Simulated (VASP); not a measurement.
# ZnCd3Te4 (P-4m2) in VASP: notebook

The runs below take ZnCd3Te4 through relaxation of shape and atoms at fixed volume, single point, with PBE.

Everything below comes from runs of VASP 6.6.1. Logs are shortened: lines on timing, memory, paths and dates and some standing lists are left out, and cuts for length are marked.

## 1. The cell of the first run

Symmetry: P-4m2, No. 115, tetragonal system. Conventional cell: a = 4.398 Å, b = 4.398 Å, c = 12.549 Å, α = 90.00°, β = 90.00°, γ = 90.00°. Zn (site symmetry -4m2) has 4 Te at 2.60 Å within 3.4 Å. Within 3.6 Å of Cd (site symmetry 2mm) lie 4 Te at 2.74 Å. Cd (site symmetry -4m2) has 4 Te at 2.74 Å within 3.6 Å. Within 3.6 Å of Te (site symmetry 2mm) lie 4 Cd at 2.74 Å. Within 3.4 Å of Te (site symmetry 2mm) lie 2 Zn at 2.60 Å and 2 Cd at 2.74 Å.

## 2. Relaxation of shape and atoms at fixed volume, PBE (30.35 Å³/atom)

Input file INCAR:

```
PREC = Accurate ; ENCUT = 600
EDIFF = 1E-6 ; ISMEAR = 0
SIGMA = 0.02 ; LREAL = False
LASPH = True ; NELM = 80
ALGO = Normal ; ISIF = 4
LWAVE = False ; LCHARG = False
GGA = PE ; IBRION = 2
NSW = 50 ; EDIFFG = -0.01
```

Input file KPOINTS:

```
regular mesh
0
Gamma
  6 6 2
```

Input file POSCAR:

```
ZnCd3Te4
1.0
    4.3982933054      0.0000000000      0.0000000000
    0.0000000000      4.3982933054      0.0000000000
    0.0000000000      0.0000000000     12.5490828628
Zn Cd Te
1 3 4
Direct
    0.0000000000      0.0000000000      0.0000000000
    0.5000000000      0.5000000000      0.7594177862
    0.0000000000      0.0000000000      0.5000000000
    0.5000000000      0.5000000000      0.2405822138
    0.5000000000      0.0000000000      0.6297195831
    0.0000000000      0.5000000000      0.3702804169
    0.5000000000      0.0000000000      0.1102283329
    0.0000000000      0.5000000000      0.8897716671
```

Potentials or basis: VASP PAW PBE potentials, release 64 (Zn, Cd, Te).

On the command line:

```bash
> cat potpaw_PBE.64/Zn/POTCAR potpaw_PBE.64/Cd/POTCAR potpaw_PBE.64/Te/POTCAR > POTCAR
> mpirun -np 1 vasp_std > vasp.out
```

OUTCAR:

```text
PREC = Accurate
   ENCUT = 600
   EDIFF = 1E-6
   ISMEAR = 0
   LREAL = False
   LASPH = True
   NELM = 80
   ISIF = 4
   GGA = PE
   IBRION = 2
   NSW = 50
   EDIFFG = -0.01

 ion  position               nearest neighbor table
   1  0.000  0.000  0.000-   7 2.60   8 2.60   8 2.60   7 2.60
   2  0.500  0.500  0.759-   5 2.74   5 2.74   8 2.74   8 2.74
   3  0.000  0.000  0.500-   5 2.74   6 2.74   6 2.74   5 2.74
   4  0.500  0.500  0.241-   6 2.74   6 2.74   7 2.74   7 2.74
   5  0.500  0.000  0.630-   2 2.74   2 2.74   3 2.74   3 2.74
   6  0.000  0.500  0.370-   4 2.74   4 2.74   3 2.74   3 2.74
   7  0.500  0.000  0.110-   1 2.60   1 2.60   4 2.74   4 2.74
   8  0.000  0.500  0.890-   1 2.60   1 2.60   2 2.74   2 2.74

  LATTYP: Found a simple tetragonal cell.
 ALAT       =     4.3982933054
 C/A-ratio  =     2.8531709896

  Lattice vectors:

 A1 = (   4.3982933054,   0.0000000000,   0.0000000000)
 A2 = (   0.0000000000,   4.3982933054,   0.0000000000)
 A3 = (   0.0000000000,   0.0000000000,  12.5490828628)

Analysis of symmetry for initial positions (statically):
=====================================================================
 Subroutine PRICEL returns:
 Original cell was already a primitive cell.

 Routine SETGRP: Setting up the symmetry group for a
 simple tetragonal supercell.

 Subroutine GETGRP returns: Found  8 space group operations
 (whereof  8 operations were pure point group operations)
 out of a pool of 16 trial point group operations.

The static configuration has the point symmetry D_2d.

Analysis of symmetry for dynamics (positions and initial velocities):
=====================================================================
 Subroutine PRICEL returns:
 Original cell was already a primitive cell.

 Routine SETGRP: Setting up the symmetry group for a
 simple tetragonal supercell.

 Subroutine GETGRP returns: Found  8 space group operations
 (whereof  8 operations were pure point group operations)
 out of a pool of 16 trial point group operations.

The dynamic configuration has the point symmetry D_2d.

 Subroutine INISYM returns: Found  8 space group operations
 (whereof  8 operations are pure point group operations),
 and found     1 'primitive' translations

----------------------------------------------------------------------------------------

                                     Primitive cell

  volume of cell :     242.7618

  direct lattice vectors                    reciprocal lattice vectors
     4.398293305  0.000000000  0.000000000     0.227360917  0.000000000  0.000000000
     0.000000000  4.398293305  0.000000000     0.000000000  0.227360917  0.000000000
     0.000000000  0.000000000 12.549082863     0.000000000  0.000000000  0.079687098

  length of vectors
     4.398293305  4.398293305 12.549082863     0.227360917  0.227360917  0.079687098

  position of ions in fractional coordinates (direct lattice)
     0.000000000  0.000000000  0.000000000
     0.500000000  0.500000000  0.759417786
     0.000000000  0.000000000  0.500000000
     0.500000000  0.500000000  0.240582214
     0.500000000  0.000000000  0.629719583
     0.000000000  0.500000000  0.370280417
     0.500000000  0.000000000  0.110228333
     0.000000000  0.500000000  0.889771667

  ion indices of the primitive-cell ions
   primitive index   ion index
                 1           1
                 2           2
                 3           3
                 4           4
                 5           5
                 6           6
                 7           7
                 8           8

----------------------------------------------------------------------------------------

 KPOINTS: regular mesh

Automatic generation of k-mesh.
 Grid dimensions read from file:
 generate k-points for:    6    6    2

 Generating k-lattice:

  Cartesian coordinates                     Fractional coordinates (reciprocal lattice)
     0.037893486  0.000000000  0.000000000     0.166666667  0.000000000  0.000000000
     0.000000000  0.037893486  0.000000000     0.000000000  0.166666667  0.000000000
     0.000000000  0.000000000  0.039843549     0.000000000  0.000000000  0.500000000

  Length of vectors
     0.037893486  0.037893486  0.039843549

  Shift w.r.t. Gamma in fractional coordinates (k-lattice)
     0.000000000  0.000000000  0.000000000

 Subroutine IBZKPT returns following result:
 ===========================================

 Found     20 irreducible k-points:

 Following reciprocal coordinates:
            Coordinates               Weight
  0.000000  0.000000  0.000000      1.000000
  0.166667  0.000000  0.000000      4.000000
  0.333333  0.000000  0.000000      4.000000
  0.500000  0.000000  0.000000      2.000000
  0.166667  0.166667  0.000000      4.000000
  0.333333  0.166667  0.000000      8.000000
[... 12 lines left out ...]
  0.500000  0.333333  0.500000      4.000000
  0.500000  0.500000  0.500000      1.000000
   k-points           NKPTS =     20   k-points in BZ     NKDIM =     20   number of bands    NBANDS=     43
   number of dos      NEDOS =    301   number of ions     NIONS =      8
   total plane-waves  NPLWV = 129600
   dimension x,y,z NGX =    36 NGY =   36 NGZ =  100
   dimension x,y,z NGXF=    72 NGYF=   72 NGZF=  200
   ions per type =               1   3   4
   NGX,Y,Z   is equivalent  to a cutoff of  13.61, 13.61, 13.25 a.u.
   NGXF,Y,Z  is equivalent  to a cutoff of  27.21, 27.21, 26.50 a.u.
 SYSTEM =  unknown system
   PREC   = accura    normal or accurate (medium, high low for compatibility)
   ISTART =      0    job   : 0-new  1-cont  2-samecut
   ICHARG =      2    charge: 1-file 2-atom 10-const
   ISPIN  =      1    spin polarized calculation?
   LNONCOLLINEAR =      F non collinear calculations
   LSORBIT =      F    spin-orbit coupling
   LASPH  =      T    aspherical Exc in radial PAW
   ENCUT  =  600.0 eV  44.10 Ry    6.64 a.u.   8.78  8.78 25.06*2*pi/ulx,y,z
   NELM   =     80;   NELMIN=  2; NELMDL= -5     # of ELM steps
   EDIFF  = 0.1E-05   stopping-criterion for ELM
   LREAL  =      F    real-space projection
   EDIFFG = -.1E-01   stopping-criterion for IOM
   NSW    =     50    number of steps for IOM
   IBRION =      2    ionic relax: 0-MD 1-quasi-New 2-CG
   NFREE  =      1    steps in history (QN), initial steepest desc. (CG)
   ISIF   =      4    stress and relaxation
   ISYM   =      2    0-nonsym 1-usesym 2-fastsym
   POTIM  = 0.5000    time-step for ionic-motion
   TEBEG  =    0.0;   TEEND  =   0.0 temperature during run
   PSTRESS=    0.0 pullay stress
   NELECT =      72.0000    total number of electrons
   NUPDOWN=      -1.0000    fix difference up-down
   EMIN   =  10.00;   EMAX   =-10.00  energy-range for DOS
   EFERMI =   0.00;   METHOD = LEGACY
   ISMEAR =     0;   SIGMA  =   0.02  broadening in eV -4-tet -1-fermi 0-gaus
   EFERMI_NEDOS =   21; number of points for ismear=-14 and -15
   IALGO  =     38    algorithm
   IMIX   =      4    mixing-type and parameters
     AMIX     =   0.40;   BMIX     =  1.00
     AMIX_MAG =   1.60;   BMIX_MAG =  1.00
  volume/ion in A,a.u.               =      30.35       204.78
  Fermi-wavevector in a.u.,A,eV,Ry     =   1.091756  2.063119 16.217205  1.191931
  Thomas-Fermi vector in A             =   2.228008
   LORBIT       =      0    0 simple, 1 ext, 2 COOP (PROOUT), +10 PAW based schemes
   GGA     = PE    functional components
   LHFCALC =     F    Hartree Fock is set to
   AEXX    =    0.0000 exact exchange contribution
   IVDW    =     0    specifies the selected vdW correction
   LEPSILON=     F    determine dielectric tensor
   LRPA    =     F    only Hartree local field effects (RPA)
 conjugate gradient relaxation of ions
 non-spin polarized calculation
 Gauss-broadening in eV      SIGMA  =   0.02
  energy-cutoff  :      600.00
  volume of cell :      242.76
 maximum number of plane-waves:      8126
 NGX is ok and might be reduce to    36

--------------------------------------- Ionic step        1  -------------------------------------------

 number of electron      71.9999996 magnetization

 Free energy of the ion-electron system (eV)
  ---------------------------------------------------
  ext. energy  EPLUGINS =         0.00000000
  ---------------------------------------------------
  free energy    TOTEN  =       -18.93931176 eV

  energy without entropy =      -18.93931176  energy(sigma->0) =      -18.93931176

------------------------ aborting loop because EDIFF is reached ----------------------------------------

  FORCE on cell =-STRESS in cart. coord.  units (eV):
  Direction    XX          YY          ZZ          XY          YZ          ZX
  --------------------------------------------------------------------------------------
  -------------------------------------------------------------------------------------
  Total        9.8182205      9.8182205      9.8839029      0.0000000      0.0000000      0.0000000
  in kB       64.7982089     64.7982089     65.2316993      0.0000000      0.0000000      0.0000000
  external PRESSURE =      64.9427057 kB  Pullay stress =       0.0000000 kB
[... 111 lines left out ...]
  energy  without entropy=      -18.9394355935  energy(sigma->0) =      -18.93943559

--------------------------------------- Ionic step        4  -------------------------------------------

 number of electron      71.9999995 magnetization

 Free energy of the ion-electron system (eV)
  ---------------------------------------------------
  ext. energy  EPLUGINS =         0.00000000
  ---------------------------------------------------
  free energy    TOTEN  =       -18.93945460 eV

  energy without entropy =      -18.93945460  energy(sigma->0) =      -18.93945460

 E-fermi :   3.3488     XC(G=0):  -8.9932

 val. band max:        3.2650380638   @ k =   0.0000   0.0000   0.0000
 cond. band min:       4.3232249834   @ k =   0.0000   0.0000   0.0000
 fundamental gap:      1.0581869196
 Fermi energy:         3.3487790872

 k-point     1 :       0.0000    0.0000    0.0000
  band No.  band energies     occupation
      1      -8.5796      2.00000
      2      -8.1878      2.00000
      3      -8.0522      2.00000
      4      -7.7068      2.00000
      5      -5.3170      2.00000
      6      -5.3170      2.00000
[... 944 lines left out ...]
  FREE ENERGIE OF THE ION-ELECTRON SYSTEM (eV)
  ---------------------------------------------------
  free  energy   TOTEN  =       -18.9394546014 eV

  energy  without entropy=      -18.9394546014  energy(sigma->0) =      -18.93945460

 reached required accuracy - stopping structural energy minimisation
```

It took 13 min on 1 thread of Intel Xeon Platinum 8259CL at 2.50GHz (Skylake/Cascade Lake), shared host; peak memory 0.53 GiB.

What came out:

```yaml
Free_energy: -18.9395 eV
Energy_gained_by_relaxing: 0.0 meV/atom
Ionic_steps: 4
Pressure_after_relaxing: 6.5 GPa
Largest_force_after_relaxing: 0.008 eV/Å
Band_gap_on_the_k_mesh: 1.06 eV
```

Forces in eV/Å, atoms in the order of the input:
```
Zn   0.000  0.000  0.000
Cd   0.000  0.000  0.008
Cd   0.000  0.000  0.000
Cd   0.000  0.000 -0.008
Te   0.000  0.000  0.005
Te   0.000  0.000 -0.005
Te   0.000  0.000  0.003
Te   0.000  0.000 -0.003
```

The path:
| step | energy change (eV) | largest force (eV/Å) | pressure (GPa) | volume (Å³) |
| --- | --- | --- | --- | --- |
| 1 | 0.0000 | 0.0294 | 6.49 | 242.76 |
| 2 | -0.0001 | 0.0157 | 6.49 | 242.76 |
| 3 | -0.0001 | 0.0139 | 6.49 | 242.76 |
| 4 | -0.0001 | 0.0077 | 6.49 | 242.76 |

Final structure:
```xyz
8
Lattice="4.3962 0.0000 0.0000 0.0000 4.3962 0.0000 0.0000 0.0000 12.5608" Properties=species:S:1:pos:R:3 pbc="T T T"
Zn    4.3962    0.0000    0.0000
Cd    2.1981    2.1981    9.5400
Cd    4.3962    0.0000    6.2804
Cd    2.1981    2.1981    3.0207
Te    2.1981    0.0000    7.9100
Te    4.3962    2.1981    4.6508
Te    2.1981    0.0000    1.3808
Te    4.3962    2.1981   11.1799
```

Caveat: spin-orbit coupling is left out, which moves the levels of the heavy elements.

## 3. Single point, PBE (36.55 Å³/atom)

This run uses another cell than the first one, of 36.55 Å³/atom.

Input file INCAR:

```
SYSTEM = ZnCd3Te4
PREC     = Accurate       ! precision mode
ENCUT    = 520            ! plane-wave cutoff, eV
EDIFF    = 1E-7           ! SCF threshold, eV
ISMEAR   = 0              ! smearing method
SIGMA    = 0.02           ! smearing width, eV
LREAL    = .False.        ! projectors in reciprocal space
LASPH    = .True.         ! aspherical terms in the spheres
NELM     = 80             ! most SCF steps
ALGO     = Normal         ! electronic algorithm
ISIF     = 2              ! what is computed and relaxed
LWAVE    = .False.        ! write WAVECAR
LCHARG   = .True.         ! write CHGCAR
GGA      = PE             ! functional
LELF     = .True.         ! ELF
LVHAR    = .True.       
NBANDS   = 46             ! bands
```

Input file KPOINTS:

```
regular mesh
0
Gamma
  6 6 2
  0 0 0
```

Input file POSCAR:

```
ZnCd3Te4
1.0
    4.6856407802      0.0000000000      0.0000000000
    0.0000000000      4.6856407802      0.0000000000
    0.0000000000      0.0000000000     13.3188145958
Zn Cd Te
1 3 4
Direct
    0.0000000000      0.0000000000      0.0000000000
    0.5000000000      0.5000000000      0.7586763925
    0.0000000000      0.0000000000      0.5000000000
    0.5000000000      0.5000000000      0.2413236075
    0.5000000000      0.0000000000      0.6293584738
    0.0000000000      0.5000000000      0.3706415262
    0.5000000000      0.0000000000      0.1113826581
    0.0000000000      0.5000000000      0.8886173419
```

Potentials or basis: VASP PAW PBE potentials, release 64 (Zn, Cd, Te).

On the command line:

```bash
> cat potpaw_PBE.64/Zn/POTCAR potpaw_PBE.64/Cd/POTCAR potpaw_PBE.64/Te/POTCAR > POTCAR
> mpirun -np 1 vasp_std > vasp.out
```

Run time: 5.4 min. Hardware: 1 thread of Intel Xeon 8481C, shared host; peak memory 0.51 GiB.

It converged, with:

```yaml
Free_energy: -19.4527 eV
Pressure: -1.8 GPa
Largest_force: 0.006 eV/Å
Band_gap_on_the_k_mesh: 0.45 eV
```

Forces on the atoms (eV/Å):
```
Zn   0.000  0.000  0.000
Cd   0.000  0.000  0.000
Cd   0.000  0.000  0.000
Cd   0.000  0.000  0.000
Te   0.000  0.000  0.000
Te   0.000  0.000  0.000
Te   0.000  0.000 -0.006
Te   0.000  0.000  0.006
```

Levels at points of the mesh, in eV from the valence-band top:
```tsv
k point	band 34	band 35	band 36	band 37	band 38	band 39
(0.00, 0.00, 0.00)	-0.05	0.00	0.00	0.45	2.25	2.66
(0.50, 0.00, 0.00)	-0.62	-0.57	-0.57	1.58	1.70	2.74
(0.50, 0.50, 0.00)	-1.58	-1.58	-1.54	2.45	2.64	2.78
(0.00, 0.00, 0.50)	-0.36	-0.26	-0.26	1.63	1.75	2.42
(0.50, 0.00, 0.50)	-0.61	-0.57	-0.57	2.06	2.33	2.34
(0.50, 0.50, 0.50)	-1.73	-1.68	-1.68	2.95	3.05	3.15
```

Caveat: semilocal functionals underestimate gaps, and a narrow one can read as zero; spin-orbit coupling is left out, which moves the levels of the heavy elements.

## 4. Single point, PBE (37.93 Å³/atom)

This run uses another cell than the first one, of 37.93 Å³/atom.

Input file INCAR:

```
ALGO     = Normal         # electronic algorithm
EDIFF    = 1E-7           # SCF threshold, eV
ENCUT    = 520            # plane-wave cutoff, eV
GGA      = PE             # functional
ISIF     = 2              # what is computed and relaxed
ISMEAR   = 0              # smearing method
LASPH    = True           # aspherical terms in the spheres
LCHARG   = False          # write CHGCAR
LREAL    = False          # projectors in reciprocal space
LWAVE    = False          # write WAVECAR
NBANDS   = 46             # bands
NELM     = 80             # most SCF steps
PREC     = Accurate       # precision mode
SIGMA    = 0.02           # smearing width, eV
```

Input file KPOINTS:

```
k-points
0
Gamma
  6 6 2
```

Input file POSCAR:

```
ZnCd3Te4
1.0
    4.7443384381      0.0000000000      0.0000000000
    0.0000000000      4.7443384381      0.0000000000
    0.0000000000      0.0000000000     13.4815259190
Zn Cd Te
1 3 4
Direct
    0.0000000000      0.0000000000      0.0000000000
    0.5000000000      0.5000000000      0.7583298896
    0.0000000000      0.0000000000      0.5000000000
    0.5000000000      0.5000000000      0.2416701104
    0.5000000000      0.0000000000      0.6291925969
    0.0000000000      0.5000000000      0.3708074031
    0.5000000000      0.0000000000      0.1118910702
    0.0000000000      0.5000000000      0.8881089298
```

On the command line:

```bash
> cat potpaw_PBE.64/Zn/POTCAR potpaw_PBE.64/Cd/POTCAR potpaw_PBE.64/Te/POTCAR > POTCAR
> mpirun -np 1 vasp_std > vasp.out
```

Wall time 5.1 min (1 thread of Intel Xeon 8481C, shared host); peak memory 0.52 GiB.

It converged, with:

* Free energy: -19.2949 eV
* Pressure: -2.7 GPa
* Largest force: 0.016 eV/Å
* Band gap on the k mesh: 0.34 eV

Forces in eV/Å, atoms in the order of the input:
```
Zn   0.000  0.000  0.000
Cd   0.000  0.000  0.001
Cd   0.000  0.000  0.000
Cd   0.000  0.000 -0.001
Te   0.000  0.000  0.000
Te   0.000  0.000  0.000
Te   0.000  0.000 -0.016
Te   0.000  0.000  0.016
```

Levels at points of the mesh, in eV from the valence-band top:
```
           k point  band 32  band 33  band 34  band 35  band 36  band 37  band 38  band 39  band 40  band 41
(0.00, 0.00, 0.00)    -0.76    -0.76    -0.05     0.00     0.00     0.34     2.22     2.64     2.74     2.96
(0.50, 0.00, 0.00)    -0.62    -0.61    -0.57    -0.53    -0.53     1.54     1.65     2.66     2.92     5.04
(0.50, 0.50, 0.00)    -1.73    -1.51    -1.48    -1.48    -1.44     2.44     2.62     2.85     2.85     3.71
(0.00, 0.00, 0.50)    -1.19    -0.33    -0.33    -0.24    -0.24     1.53     1.65     2.40     2.75     3.12
(0.50, 0.00, 0.50)    -1.08    -0.88    -0.57    -0.53    -0.53     2.00     2.26     2.27     2.33     4.86
(0.50, 0.50, 0.50)    -1.64    -1.64    -1.62    -1.57    -1.57     2.91     3.00     3.09     3.25     3.44
```

Caveat: semilocal functionals underestimate gaps, and a narrow one can read as zero; spin-orbit coupling is left out, which moves the levels of the heavy elements.

## 5. Overview

```tsv
task	cell	cutoff (eV)	gap on the mesh (eV)	pressure (GPa)	largest force (eV/Å)
relaxation of shape and atoms at fixed volume	relaxed from a = 4.398, b = 4.398, c = 12.549 Å, 8 atoms, atomic positions A	600	1.06	6.5	0.01
single point	a = 4.686, b = 4.686, c = 13.319 Å, 8 atoms, atomic positions B	520	0.45	-1.8	0.01
single point	a = 4.744, b = 4.744, c = 13.482 Å, 8 atoms, atomic positions C	520	0.34	-2.7	0.02
```

Alike in all rows: level PBE; potentials or basis VASP PAW PBE potentials, release 64 (Zn, Cd, Te); no spin polarisation; k mesh 6 × 6 × 2; smearing gaussian 0.02 eV.

Caveats: spin-orbit coupling is left out, which moves the levels of the heavy elements; semilocal functionals underestimate gaps, and a narrow one can read as zero (at least some runs).

Absolute energies hang on the potentials; compare differences alone.
